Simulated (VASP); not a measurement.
# TiC (Fm-3m) in VASP: single point with r2SCAN+rVV10

Aim: the single point of TiC with r2SCAN+rVV10.

Program: VASP 6.6.1. These are calculated values, not measurements. Logs are shortened: lines on timing, memory, paths and dates and some standing lists are left out, and cuts for length are marked.

### 1 The cell of the first run

It takes space group Fm-3m (No. 225, cubic). Conventional cell: a = 4.322 Å, b = 4.322 Å, c = 4.322 Å, α = 90.00°, β = 90.00°, γ = 90.00°. Ti (site symmetry m-3m) has 6 C at 2.16 Å within 2.9 Å. C (site symmetry m-3m) has 6 Ti at 2.16 Å within 2.9 Å.

### 2 Single point, r2SCAN+rVV10

The input, POSCAR:

```
TiC
1.0
    0.0000000000      2.1607705838      2.1607705838
    2.1607705838      0.0000000000      2.1607705838
    2.1607705838      2.1607705838      0.0000000000
Ti C
1 1
Direct
    0.0000000000      0.0000000000      0.0000000000
    0.5000000000      0.5000000000      0.5000000000
```

The input, INCAR.step1:

```
SYSTEM = TiC
PREC = Accurate
ENCUT = 660
ISMEAR = 0
SIGMA = 0.1
LREAL = .False.
LASPH = .True.
NELM = 120
NBANDS = 15
GGA = PE
ALGO = Normal
EDIFF = 1E-5
LWAVE = .True.
LCHARG = .False.
GGA_COMPAT = .False.
```

The input, INCAR.step2:

```
SYSTEM = TiC
PREC = Accurate
ENCUT = 660
EDIFF = 1E-6
ISMEAR = 0
SIGMA = 0.1
LREAL = .False.
LASPH = .True.
NELM = 120
ALGO = Normal
ISIF = 2
LWAVE = .False.
LCHARG = .False.
METAGGA = R2SCAN
LMIXTAU = .True.
LUSE_VDW = .True.
IVDW_NL = 2
BPARAM = 11.95
CPARAM = 0.0093
NBANDS = 15
ISTART = 1
GGA_COMPAT = .False.
```

The input, KPOINTS:

```
regular mesh
0
Gamma
  16 16 16
  0 0 0
```

Potentials or basis: VASP PAW PBE potentials, release 64 (Ti_sv, C).

Command:

```bash
cat potpaw_PBE.64/Ti_sv/POTCAR potpaw_PBE.64/C/POTCAR > POTCAR
cp INCAR.step1 INCAR
mpirun -np 1 vasp_std > vasp.out
cp INCAR.step2 INCAR
mpirun -np 1 vasp_std > vasp.out
```

OUTCAR:

```text
SYSTEM = TiC
   PREC = Accurate
   ENCUT = 660
   EDIFF = 1E-6
   ISMEAR = 0
   LREAL = .False.
   LASPH = .True.
   NELM = 120
   ISIF = 2
   METAGGA = R2SCAN
   IVDW_NL = 2
   BPARAM = 11.95
   ISTART = 1

 ion  position               nearest neighbor table
   1  0.000  0.000  0.000-   2 2.16   2 2.16   2 2.16   2 2.16   2 2.16   2 2.16
   2  0.500  0.500  0.500-   1 2.16   1 2.16   1 2.16   1 2.16   1 2.16   1 2.16

  LATTYP: Found a face centered cubic cell.
 ALAT       =     4.3215411676

  Lattice vectors:

 A1 = (   0.0000000000,   2.1607705838,   2.1607705838)
 A2 = (   2.1607705838,   0.0000000000,   2.1607705838)
 A3 = (   2.1607705838,   2.1607705838,   0.0000000000)

Analysis of symmetry for initial positions (statically):
=====================================================================
 Subroutine PRICEL returns:
 Original cell was already a primitive cell.

 Routine SETGRP: Setting up the symmetry group for a
 face centered cubic supercell.

 Subroutine GETGRP returns: Found 48 space group operations
 (whereof 48 operations were pure point group operations)
 out of a pool of 48 trial point group operations.

The static configuration has the point symmetry O_h .

Analysis of symmetry for dynamics (positions and initial velocities):
=====================================================================
 Subroutine PRICEL returns:
 Original cell was already a primitive cell.

 Routine SETGRP: Setting up the symmetry group for a
 face centered cubic supercell.

 Subroutine GETGRP returns: Found 48 space group operations
 (whereof 48 operations were pure point group operations)
 out of a pool of 48 trial point group operations.

The dynamic configuration has the point symmetry O_h .

 Subroutine INISYM returns: Found 48 space group operations
 (whereof 48 operations are pure point group operations),
 and found     1 'primitive' translations

----------------------------------------------------------------------------------------

                                     Primitive cell

  volume of cell :      20.1770

  direct lattice vectors                    reciprocal lattice vectors
     0.000000000  2.160770584  2.160770584    -0.231398930  0.231398930  0.231398930
     2.160770584  0.000000000  2.160770584     0.231398930 -0.231398930  0.231398930
     2.160770584  2.160770584  0.000000000     0.231398930  0.231398930 -0.231398930

  length of vectors
     3.055791065  3.055791065  3.055791065     0.400794703  0.400794703  0.400794703

  position of ions in fractional coordinates (direct lattice)
     0.000000000  0.000000000  0.000000000
     0.500000000  0.500000000  0.500000000

  ion indices of the primitive-cell ions
   primitive index   ion index
                 1           1
                 2           2

----------------------------------------------------------------------------------------

 KPOINTS: regular mesh

Automatic generation of k-mesh.
 Grid dimensions read from file:
 generate k-points for:   16   16   16

 Generating k-lattice:

  Cartesian coordinates                     Fractional coordinates (reciprocal lattice)
    -0.014462433  0.014462433  0.014462433     0.062500000  0.000000000  0.000000000
     0.014462433 -0.014462433  0.014462433     0.000000000  0.062500000  0.000000000
     0.014462433  0.014462433 -0.014462433     0.000000000  0.000000000  0.062500000

  Length of vectors
     0.025049669  0.025049669  0.025049669

  Shift w.r.t. Gamma in fractional coordinates (k-lattice)
     0.000000000  0.000000000  0.000000000

 Subroutine IBZKPT returns following result:
 ===========================================

 Found    145 irreducible k-points:

 Following reciprocal coordinates:
            Coordinates               Weight
  0.000000  0.000000  0.000000      1.000000
  0.062500  0.000000  0.000000      8.000000
  0.125000  0.000000  0.000000      8.000000
  0.187500  0.000000  0.000000      8.000000
  0.250000  0.000000  0.000000      8.000000
  0.312500  0.000000  0.000000      8.000000
[... 16 lines left out ...]
 -0.125000  0.062500  0.000000     24.000000
 -0.062500  0.062500  0.000000     12.000000
 [... further k-points ...]
   k-points           NKPTS =    145   k-points in BZ     NKDIM =    145   number of bands    NBANDS=     15
   number of dos      NEDOS =    301   number of ions     NIONS =      2
   total plane-waves  NPLWV =  21952
   dimension x,y,z NGX =    28 NGY =   28 NGZ =   28
   dimension x,y,z NGXF=    56 NGYF=   56 NGZF=   56
   ions per type =               1   1
   NGX,Y,Z   is equivalent  to a cutoff of  15.23, 15.23, 15.23 a.u.
   NGXF,Y,Z  is equivalent  to a cutoff of  30.47, 30.47, 30.47 a.u.
 SYSTEM =  TiC
   PREC   = accura    normal or accurate (medium, high low for compatibility)
   ISTART =      1    job   : 0-new  1-cont  2-samecut
   ICHARG =      0    charge: 1-file 2-atom 10-const
   ISPIN  =      1    spin polarized calculation?
   LNONCOLLINEAR =      F non collinear calculations
   LSORBIT =      F    spin-orbit coupling
   LASPH  =      T    aspherical Exc in radial PAW
   ENCUT  =  660.0 eV  48.51 Ry    6.96 a.u.   6.40  6.40  6.40*2*pi/ulx,y,z
   NELM   =    120;   NELMIN=  2; NELMDL=  0     # of ELM steps
   EDIFF  = 0.1E-05   stopping-criterion for ELM
   LREAL  =      F    real-space projection
   EDIFFG = 0.1E-04   stopping-criterion for IOM
   NSW    =      0    number of steps for IOM
   IBRION =     -1    ionic relax: 0-MD 1-quasi-New 2-CG
   NFREE  =      0    steps in history (QN), initial steepest desc. (CG)
   ISIF   =      2    stress and relaxation
   ISYM   =      2    0-nonsym 1-usesym 2-fastsym
   POTIM  = 0.5000    time-step for ionic-motion
   TEBEG  =    0.0;   TEEND  =   0.0 temperature during run
   PSTRESS=    0.0 pullay stress
   NELECT =      16.0000    total number of electrons
   NUPDOWN=      -1.0000    fix difference up-down
   EMIN   =  10.00;   EMAX   =-10.00  energy-range for DOS
   EFERMI =   0.00;   METHOD = LEGACY
   ISMEAR =     0;   SIGMA  =   0.10  broadening in eV -4-tet -1-fermi 0-gaus
   EFERMI_NEDOS =   21; number of points for ismear=-14 and -15
   IALGO  =     38    algorithm
   IMIX   =      4    mixing-type and parameters
     AMIX     =   0.40;   BMIX     =  1.00
     AMIX_MAG =   1.60;   BMIX_MAG =  1.00
  volume/ion in A,a.u.               =      10.09        68.08
  Fermi-wavevector in a.u.,A,eV,Ry     =   1.515291  2.863486 31.240448  2.296108
  Thomas-Fermi vector in A             =   2.624835
   LORBIT       =      0    0 simple, 1 ext, 2 COOP (PROOUT), +10 PAW based schemes
   METAGGA = R2SCAN    functional components
   LHFCALC =     F    Hartree Fock is set to
   AEXX    =    0.0000 exact exchange contribution
   IVDW_NL    =     2    kernel type
   BPARAM     =11.9500
   IVDW    =     0    specifies the selected vdW correction
   LEPSILON=     F    determine dielectric tensor
   LRPA    =     F    only Hartree local field effects (RPA)
 non-spin polarized calculation
 Gauss-broadening in eV      SIGMA  =   0.10
  energy-cutoff  :      660.00
  volume of cell :       20.18
 maximum number of plane-waves:       791
 NGX is ok and might be reduce to    28
   NGX = 13   NGY = 13   NGZ = 13

 number of electron      16.0000001 magnetization

 Free energy of the ion-electron system (eV)
  ---------------------------------------------------
  ext. energy  EPLUGINS =         0.00000000
  ---------------------------------------------------
  free energy    TOTEN  =       -24.58382267 eV

  energy without entropy =      -24.58181495  energy(sigma->0) =      -24.58281881

 E-fermi :   9.5563     XC(G=0): -13.6535

 val. band max:        9.5460085960   @ k =   0.4375   0.3750   0.0000
 cond. band min:       9.5564275271   @ k =   0.1875   0.1875   0.0000
 fundamental gap:      0.0104189311
 Fermi energy:         9.5562995672

 k-point     1 :       0.0000    0.0000    0.0000
  band No.  band energies     occupation
      1     -49.3745      2.00000
      2     -24.3521      2.00000
      3     -24.3521      2.00000
      4     -24.3521      2.00000
      5      -3.6805      2.00000
      6      10.4287      0.00000
      7      10.4287      0.00000
      8      10.4287      0.00000
      9      11.2409      0.00000
     10      11.2409      0.00000
     11      11.2409      0.00000
     12      11.3031      0.00000
     13      11.3032      0.00000
     14      20.8468      0.00000
     15      24.3830      0.00000

 k-point     2 :       0.0625    0.0000    0.0000
  band No.  band energies     occupation
      1     -49.3716      2.00000
      2     -24.3730      2.00000
      3     -24.3539      2.00000
      4     -24.3539      2.00000
      5      -3.5891      2.00000
      6       9.8916      0.00000
      7      10.0859      0.00000
      8      10.0859      0.00000
      9      10.6768      0.00000
     10      10.6768      0.00000
     11      11.5625      0.00000
     12      12.3467      0.00000
     13      12.3467      0.00000
     14      21.0188      0.00000
     15      24.4058      0.00000

 k-point     3 :       0.1250    0.0000    0.0000
  band No.  band energies     occupation
      1     -49.3632      2.00000
      2     -24.4322      2.00000
      3     -24.3592      2.00000
      4     -24.3592      2.00000
      5      -3.3202      2.00000
      6       8.9214      2.00000
      7       9.2021      2.00000
      8       9.2021      2.00000
      9      10.8249      0.00000
     10      10.8249      0.00000
     11      11.9564      0.00000
     12      13.4800      0.00000
     13      13.4800      0.00000
     14      21.4320      0.00000
     15      24.3923      0.00000
[... 343 lines left out ...]
 k-point    23 :      -0.1250    0.0625    0.0000
  band No.  band energies     occupation
      1     -49.3571      2.00000
      2     -24.4666      2.00000
      3     -24.3786      2.00000
      4     -24.3561      2.00000
      5      -3.1201      2.00000
      6       8.3508      2.00000
      7       8.6259      2.00000
      8       8.9608      2.00000
      9      10.7459      0.00000
     10      11.2484      0.00000
     11      12.2827      0.00000
     12      13.3381      0.00000
     13      14.5050      0.00000
     14      21.7083      0.00000
     15      24.3528      0.00000

 k-point    24 :      -0.0625    0.0625    0.0000
  band No.  band energies     occupation
      1     -49.3668      2.00000
      2     -24.4018      2.00000
      3     -24.3657      2.00000
      4     -24.3530      2.00000
      5      -3.4394      2.00000
      6       9.3139      1.99939
      7       9.4337      1.91695
      8       9.5978      0.55729
      9      10.5452      0.00000
     10      11.0526      0.00000
     11      11.9388      0.00000
     12      12.5021      0.00000
     13      13.3923      0.00000
     14      21.2827      0.00000
     15      24.4182      0.00000

 [... further k-points ...]

------------------------ aborting loop because EDIFF is reached ----------------------------------------

  FORCE on cell =-STRESS in cart. coord.  units (eV):
  Direction    XX          YY          ZZ          XY          YZ          ZX
  --------------------------------------------------------------------------------------
  -------------------------------------------------------------------------------------
  Total        0.0869387      0.0869387      0.0869387      0.0000000      0.0000000      0.0000000
  in kB        6.9034750      6.9034750      6.9034750      0.0000000      0.0000000      0.0000000
  external PRESSURE =       6.9034750 kB  Pullay stress =       0.0000000 kB

 VOLUME and BASIS-vectors are now :
 -----------------------------------------------------------------------------
  energy-cutoff  :      660.00
  volume of cell :       20.18
      direct lattice vectors                 reciprocal lattice vectors
     0.000000000  2.160770584  2.160770584    -0.231398930  0.231398930  0.231398930
     2.160770584  0.000000000  2.160770584     0.231398930 -0.231398930  0.231398930
     2.160770584  2.160770584  0.000000000     0.231398930  0.231398930 -0.231398930

 POSITION                                       TOTAL-FORCE (eV/Angst)
 -----------------------------------------------------------------------------------
      0.00000      0.00000      0.00000        -0.000000      0.000000      0.000000
      2.16077      2.16077      2.16077         0.000000     -0.000000     -0.000000
 -----------------------------------------------------------------------------------
    total drift:                               -0.000000      0.000000      0.000000

  FREE ENERGIE OF THE ION-ELECTRON SYSTEM (eV)
  ---------------------------------------------------
  free  energy   TOTEN  =       -24.5838226672 eV

  energy  without entropy=      -24.5818149534  energy(sigma->0) =      -24.58281881
```

It took 7.8 min on 1 thread of AMD EPYC 7R43 (Zen 3), shared host; peak memory 0.28 GiB.

Results:

```
Free energy            : -24.5838 eV
Pressure               : 0.7 GPa
Band gap on the k mesh : zero (bands 8 and 9 overlap by 1.32 eV)
```

Levels at points of the mesh, in eV from the Fermi level:
```csv
k point,band 5,band 6,band 7,band 8,band 9,band 10,band 11,band 12
"(0.00, 0.00, 0.00)",-13.24,0.87,0.87,0.87,1.68,1.68,1.68,1.75
"(0.50, 0.00, 0.00)",-9.69,-6.13,-3.14,-3.14,3.18,3.18,4.43,8.60
"(0.50, 0.50, 0.00)",-10.96,-3.70,-1.54,-0.14,-0.14,2.78,3.82,3.82
```

Caveat: the PAW data sets were made with another functional, which shifts forces and pressure a little.
